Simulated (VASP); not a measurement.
# MnS (Fm-3m) in VASP: single point with r2SCAN

Aim: the single point of MnS with r2SCAN.

Program: VASP 6.6.1. These are calculated values, not measurements. Logs are shortened: lines on timing, memory, paths and dates and some standing lists are left out, and cuts for length are marked.

### 1 The cell of the first run

The structure is cubic, space group Fm-3m (No. 225). Conventional cell: a = 5.219 Å, b = 5.219 Å, c = 5.219 Å, α = 90.00°, β = 90.00°, γ = 90.00°. Within 3.4 Å of Mn (site symmetry m-3m) lie 6 S at 2.61 Å. Within 3.4 Å of S (site symmetry m-3m) lie 6 Mn at 2.61 Å.

### 2 Single point, r2SCAN, collinear spin, ferromagnetic start

Input file POSCAR:

```
MnS
1.0
    0.0000000000      2.6095776782      2.6095776782
    2.6095776782      0.0000000000      2.6095776782
    2.6095776782      2.6095776782      0.0000000000
Mn S
1 1
Direct
    0.0000000000      0.0000000000      0.0000000000
    0.5000000000      0.5000000000      0.5000000000
```

Input file INCAR.step1:

```
SYSTEM = MnS
  ALGO = Normal
  EDIFF = 1E-4
  ENCUT = 520
  GGA = PE
  ISMEAR = 0
  ISPIN = 2
  LASPH = .True.
  LCHARG = .False.
  LMAXMIX = 4
  LREAL = .False.
  LWAVE = .True.
  MAGMOM = 4.9 0.2
  NBANDS = 20
  NELM = 150
  PREC = Accurate
  SIGMA = 0.1
```

Input file INCAR.step2:

```
SYSTEM = MnS
  ALGO = Normal
  EDIFF = 1E-6
  ENCUT = 520
  ISIF = 2
  ISMEAR = 0
  ISPIN = 2
  ISTART = 1
  LASPH = .True.
  LCHARG = .True.
  LELF = .True.
  LMAXMIX = 4
  LMIXTAU = .True.
  LORBIT = 11
  LREAL = .False.
  LVHAR = .True.
  LWAVE = .False.
  MAGMOM = 4.9 0.2
  METAGGA = R2SCAN
  NBANDS = 20
  NELM = 150
  PREC = Accurate
  SIGMA = 0.1
```

Input file KPOINTS:

```
k-points
0
Gamma
  14 14 14
  0 0 0
```

Potentials or basis: VASP PAW PBE potentials, release 64 (Mn_pv, S).

Started as:

```sh
$ cat potpaw_PBE.64/Mn_pv/POTCAR potpaw_PBE.64/S/POTCAR > POTCAR
$ cp INCAR.step1 INCAR
$ mpirun -np 1 vasp_std > vasp.out
$ cp INCAR.step2 INCAR
$ mpirun -np 1 vasp_std > vasp.out
```

OUTCAR:

```text
SYSTEM = MnS
   EDIFF = 1E-6
   ENCUT = 520
   ISIF = 2
   ISMEAR = 0
   ISPIN = 2
   ISTART = 1
   LASPH = .True.
   LORBIT = 11
   LREAL = .False.
   METAGGA = R2SCAN
   NELM = 150
   PREC = Accurate

 ion  position               nearest neighbor table
   1  0.000  0.000  0.000-   2 2.61   2 2.61   2 2.61   2 2.61   2 2.61   2 2.61
   2  0.500  0.500  0.500-   1 2.61   1 2.61   1 2.61   1 2.61   1 2.61   1 2.61

  LATTYP: Found a face centered cubic cell.
 ALAT       =     5.2191553564

  Lattice vectors:

 A1 = (   0.0000000000,   2.6095776782,   2.6095776782)
 A2 = (   2.6095776782,   0.0000000000,   2.6095776782)
 A3 = (   2.6095776782,   2.6095776782,   0.0000000000)

Analysis of symmetry for initial positions (statically):
=====================================================================
 Subroutine PRICEL returns:
 Original cell was already a primitive cell.

 Routine SETGRP: Setting up the symmetry group for a
 face centered cubic supercell.

 Subroutine GETGRP returns: Found 48 space group operations
 (whereof 48 operations were pure point group operations)
 out of a pool of 48 trial point group operations.

The static configuration has the point symmetry O_h .

Analysis of symmetry for dynamics (positions and initial velocities):
=====================================================================
 Subroutine PRICEL returns:
 Original cell was already a primitive cell.

 Routine SETGRP: Setting up the symmetry group for a
 face centered cubic supercell.

 Subroutine GETGRP returns: Found 48 space group operations
 (whereof 48 operations were pure point group operations)
 out of a pool of 48 trial point group operations.

The dynamic configuration has the point symmetry O_h .

Analysis of structural, dynamic, and magnetic symmetry:
=====================================================================
 Subroutine PRICEL returns:
 Original cell was already a primitive cell.

 Routine SETGRP: Setting up the symmetry group for a
 face centered cubic supercell.

 Subroutine GETGRP returns: Found 48 space group operations
 (whereof 48 operations were pure point group operations)
 out of a pool of 48 trial point group operations.

The overall configuration has the point symmetry O_h .

 Subroutine INISYM returns: Found 48 space group operations
 (whereof 48 operations are pure point group operations),
 and found     1 'primitive' translations

----------------------------------------------------------------------------------------

                                     Primitive cell

  volume of cell :      35.5419

  direct lattice vectors                    reciprocal lattice vectors
     0.000000000  2.609577678  2.609577678    -0.191601884  0.191601884  0.191601884
     2.609577678  0.000000000  2.609577678     0.191601884 -0.191601884  0.191601884
     2.609577678  2.609577678  0.000000000     0.191601884  0.191601884 -0.191601884

  length of vectors
     3.690500145  3.690500145  3.690500145     0.331864198  0.331864198  0.331864198

  position of ions in fractional coordinates (direct lattice)
     0.000000000  0.000000000  0.000000000
     0.500000000  0.500000000  0.500000000

  ion indices of the primitive-cell ions
   primitive index   ion index
                 1           1
                 2           2

----------------------------------------------------------------------------------------

 KPOINTS: k-points

Automatic generation of k-mesh.
 Grid dimensions read from file:
 generate k-points for:   14   14   14

 Generating k-lattice:

  Cartesian coordinates                     Fractional coordinates (reciprocal lattice)
    -0.013685849  0.013685849  0.013685849     0.071428571  0.000000000  0.000000000
     0.013685849 -0.013685849  0.013685849     0.000000000  0.071428571  0.000000000
     0.013685849  0.013685849 -0.013685849     0.000000000  0.000000000  0.071428571

  Length of vectors
     0.023704586  0.023704586  0.023704586

  Shift w.r.t. Gamma in fractional coordinates (k-lattice)
     0.000000000  0.000000000  0.000000000

 Subroutine IBZKPT returns following result:
 ===========================================

 Found    104 irreducible k-points:

 Following reciprocal coordinates:
            Coordinates               Weight
  0.000000  0.000000  0.000000      1.000000
  0.071429  0.000000  0.000000      8.000000
  0.142857  0.000000  0.000000      8.000000
  0.214286  0.000000  0.000000      8.000000
  0.285714  0.000000  0.000000      8.000000
  0.357143  0.000000  0.000000      8.000000
[... 16 lines left out ...]
  0.214286  0.142857  0.000000     24.000000
  0.285714  0.142857  0.000000     24.000000
 [... further k-points ...]
   k-points           NKPTS =    104   k-points in BZ     NKDIM =    104   number of bands    NBANDS=     20
   number of dos      NEDOS =    301   number of ions     NIONS =      2
   total plane-waves  NPLWV =  21952
   dimension x,y,z NGX =    28 NGY =   28 NGZ =   28
   dimension x,y,z NGXF=    56 NGYF=   56 NGZF=   56
   ions per type =               1   1
   NGX,Y,Z   is equivalent  to a cutoff of  12.61, 12.61, 12.61 a.u.
   NGXF,Y,Z  is equivalent  to a cutoff of  25.23, 25.23, 25.23 a.u.
 SYSTEM =  MnS
   PREC   = accura    normal or accurate (medium, high low for compatibility)
   ISTART =      1    job   : 0-new  1-cont  2-samecut
   ICHARG =      0    charge: 1-file 2-atom 10-const
   ISPIN  =      2    spin polarized calculation?
   LNONCOLLINEAR =      F non collinear calculations
   LSORBIT =      F    spin-orbit coupling
   LASPH  =      T    aspherical Exc in radial PAW
   ENCUT  =  520.0 eV  38.22 Ry    6.18 a.u.   6.86  6.86  6.86*2*pi/ulx,y,z
   NELM   =    150;   NELMIN=  2; NELMDL=  0     # of ELM steps
   EDIFF  = 0.1E-05   stopping-criterion for ELM
   LREAL  =      F    real-space projection
   EDIFFG = 0.1E-04   stopping-criterion for IOM
   NSW    =      0    number of steps for IOM
   IBRION =     -1    ionic relax: 0-MD 1-quasi-New 2-CG
   NFREE  =      0    steps in history (QN), initial steepest desc. (CG)
   ISIF   =      2    stress and relaxation
   ISYM   =      2    0-nonsym 1-usesym 2-fastsym
   POTIM  = 0.5000    time-step for ionic-motion
   TEBEG  =    0.0;   TEEND  =   0.0 temperature during run
   PSTRESS=    0.0 pullay stress
   NELECT =      19.0000    total number of electrons
   NUPDOWN=      -1.0000    fix difference up-down
   EMIN   =  10.00;   EMAX   =-10.00  energy-range for DOS
   EFERMI =   0.00;   METHOD = LEGACY
   ISMEAR =     0;   SIGMA  =   0.10  broadening in eV -4-tet -1-fermi 0-gaus
   EFERMI_NEDOS =   21; number of points for ismear=-14 and -15
   IALGO  =     38    algorithm
   IMIX   =      4    mixing-type and parameters
     AMIX     =   0.40;   BMIX     =  1.00
     AMIX_MAG =   1.60;   BMIX_MAG =  1.00
  volume/ion in A,a.u.               =      17.77       119.92
  Fermi-wavevector in a.u.,A,eV,Ry     =   1.328656  2.510795 24.018720  1.765326
  Thomas-Fermi vector in A             =   2.457877
   LORBIT       =     11    0 simple, 1 ext, 2 COOP (PROOUT), +10 PAW based schemes
   METAGGA = R2SCAN    functional components
   LHFCALC =     F    Hartree Fock is set to
   AEXX    =    0.0000 exact exchange contribution
   IVDW    =     0    specifies the selected vdW correction
   LEPSILON=     F    determine dielectric tensor
   LRPA    =     F    only Hartree local field effects (RPA)
 spin polarized calculation
 Gauss-broadening in eV      SIGMA  =   0.10
  energy-cutoff  :      520.00
  volume of cell :       35.54
 maximum number of plane-waves:       982
   NGX = 13   NGY = 13   NGZ = 13

 number of electron      18.9999988 magnetization       4.9856650

 Free energy of the ion-electron system (eV)
  ---------------------------------------------------
  ext. energy  EPLUGINS =         0.00000000
  ---------------------------------------------------
  free energy    TOTEN  =       -24.87612246 eV

  energy without entropy =      -24.87504565  energy(sigma->0) =      -24.87558405

 E-fermi :   6.5901     XC(G=0): -11.1833

 val. band max:        6.5849096856   @ k =   0.5000   0.0000   0.0000
 cond. band min:       6.6118608538   @ k =   0.5000   0.4286   0.0000
 fundamental gap:      0.0269511682
 Fermi energy:         6.5900540797

 spin component 1

 k-point     1 :       0.0000    0.0000    0.0000
  band No.  band energies     occupation
      1     -46.6930      1.00000
      2     -46.6930      1.00000
      3     -46.6929      1.00000
      4      -8.6257      1.00000
      5       2.5250      1.00000
      6       2.5250      1.00000
[... 12 lines left out ...]
     19      18.6754      0.00000
     20      19.2055      0.00000

 k-point     2 :       0.0714    0.0000    0.0000
  band No.  band energies     occupation
      1     -46.6934      1.00000
      2     -46.6931      1.00000
      3     -46.6930      1.00000
      4      -8.5730      1.00000
      5       2.4517      1.00000
      6       2.4575      1.00000
[... 498 lines left out ...]
 k-point    24 :       0.2857    0.1429    0.0000
  band No.  band energies     occupation
      1     -46.6966      1.00000
      2     -46.6940      1.00000
      3     -46.6939      1.00000
      4      -7.9495      1.00000
      5       0.8520      1.00000
      6       1.8515      1.00000
[... 12 lines left out ...]
     19      20.0763      0.00000
     20      23.2235      0.00000

 [... further k-points ...]

 spin component 2

 k-point     1 :       0.0000    0.0000    0.0000
  band No.  band energies     occupation
      1     -40.4309      1.00000
      2     -40.4309      1.00000
      3     -40.4308      1.00000
      4      -8.2684      1.00000
      5       4.8715      1.00000
      6       4.8715      1.00000
[... 12 lines left out ...]
     19      20.1061      0.00000
     20      21.5383      0.00000

 k-point     2 :       0.0714    0.0000    0.0000
  band No.  band energies     occupation
      1     -40.4315      1.00000
      2     -40.4310      1.00000
      3     -40.4309      1.00000
      4      -8.2165      1.00000
      5       4.4833      1.00000
      6       4.7319      1.00000
[... 498 lines left out ...]
 k-point    24 :       0.2857    0.1429    0.0000
  band No.  band energies     occupation
      1     -40.4366      1.00000
      2     -40.4325      1.00000
      3     -40.4323      1.00000
      4      -7.6004      1.00000
      5       2.0506      1.00000
      6       3.6501      1.00000
[... 12 lines left out ...]
     19      21.6980      0.00000
     20      24.2519      0.00000

 [... further k-points ...]
[... 5 lines left out ...]
  --------------------------------------------------------------------------------------
  -------------------------------------------------------------------------------------
  Total        0.0095571      0.0095571      0.0095571      0.0000000     -0.0000000      0.0000000
  in kB        0.4308218      0.4308218      0.4308218      0.0000000     -0.0000000      0.0000000
  external PRESSURE =       0.4308218 kB  Pullay stress =       0.0000000 kB

 VOLUME and BASIS-vectors are now :
 -----------------------------------------------------------------------------
  energy-cutoff  :      520.00
  volume of cell :       35.54
      direct lattice vectors                 reciprocal lattice vectors
     0.000000000  2.609577678  2.609577678    -0.191601884  0.191601884  0.191601884
     2.609577678  0.000000000  2.609577678     0.191601884 -0.191601884  0.191601884
     2.609577678  2.609577678  0.000000000     0.191601884  0.191601884 -0.191601884

 POSITION                                       TOTAL-FORCE (eV/Angst)
 -----------------------------------------------------------------------------------
      0.00000      0.00000      0.00000         0.000000     -0.000000     -0.000000
      2.60958      2.60958      2.60958        -0.000000      0.000000      0.000000
 -----------------------------------------------------------------------------------
    total drift:                               -0.000000      0.000000      0.000000

  FREE ENERGIE OF THE ION-ELECTRON SYSTEM (eV)
  ---------------------------------------------------
  free  energy   TOTEN  =       -24.8761224581 eV

  energy  without entropy=      -24.8750456493  energy(sigma->0) =      -24.87558405

 total charge

# of ion       s       p       d       tot
------------------------------------------
    1        0.218   6.159   4.896  11.273
    2        1.310   2.477   0.000   3.787
--------------------------------------------------
tot          1.528   8.637   4.896  15.060

 magnetization (x)

# of ion       s       p       d       tot
------------------------------------------
    1        0.051   0.037   4.413   4.501
    2        0.029   0.108   0.000   0.138
--------------------------------------------------
tot          0.080   0.145   4.413   4.639
```

Wall time 5.8 min (1 thread of Intel Xeon Platinum 8488C (Sapphire Rapids), shared host); peak memory 0.26 GiB.

Results:

| Item | Value |
| --- | --- |
| Free energy | -24.8761 eV |
| Pressure | 0.0 GPa |
| Band gap on the k mesh | zero (filled and empty bands overlap) |
| Net moment | 4.99 μB per cell |
| Site moments | Mn +4.50; S +0.14 μB |
| Valence electrons inside the program's atomic spheres | Mn 11.27; S 3.79 |

Caveat: the PAW data sets were made with another functional, which shifts forces and pressure a little; a cell with one magnetic atom can't hold antiferromagnetic order, which such compounds often take; semilocal functionals often make such compounds metallic where correlation or magnetic order opens a gap, which also shifts bond lengths. With open d or f shells a metallic result of r2SCAN can be an artefact of self-interaction; +U or a hybrid may open a gap.

The gap in the log of VASP goes by the Fermi energy; the results here count the filled bands.